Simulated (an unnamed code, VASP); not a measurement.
# Two plane-wave programs on SnO

```
CELL_PARAMETERS angstrom
3.46895 0.00000 0.00000
-1.73448 3.00420 0.00000
0.00000 0.00000 6.43799
ATOMIC_POSITIONS crystal
Sn 0.00000 0.00000 0.00000
Sn 0.00000 0.00000 0.50000
O 0.33333 0.66667 0.75000
O 0.66667 0.33333 0.25000
```

Alike in both runs: task single point; functional PBE; k mesh 18 × 18 × 8; occupations gaussian, width 0.1 eV; no spin polarisation.

```csv
,VASP,unnamed code
version,VASP 6.6.1,unnamed code
potentials or method,"VASP PAW PBE potentials, release 64 (Sn_d, O)","scalar-relativistic, plane waves, PAW"
plane-wave cutoff (eV),520,420
valence electrons in the cell,40,40
```

```tsv
	VASP	unnamed code	unnamed code less VASP
gap on the k mesh at the Fermi level (eV)	none	none	-
pressure (GPa)	0.0	0.0	0.00
```

A gap of «none» marks a metal or a gap that the smearing closes. The functional is the same, so the differences come from potentials, cutoffs and numerics.

Run times:

- unnamed code: 34 s of wall time on 1 thread of an Arm Neoverse N1, started by `dft run input.yaml --threads 1 --pin off --max-ram 2048MiB --backend cpu --events-out ev --progress --plain --runs-dir out`.

Each time is that of a single run on a host shared with other jobs, which can slow it. A run may also have computed things that aren't shown. The unnamed code was a development build. These times show the scale of the cost.
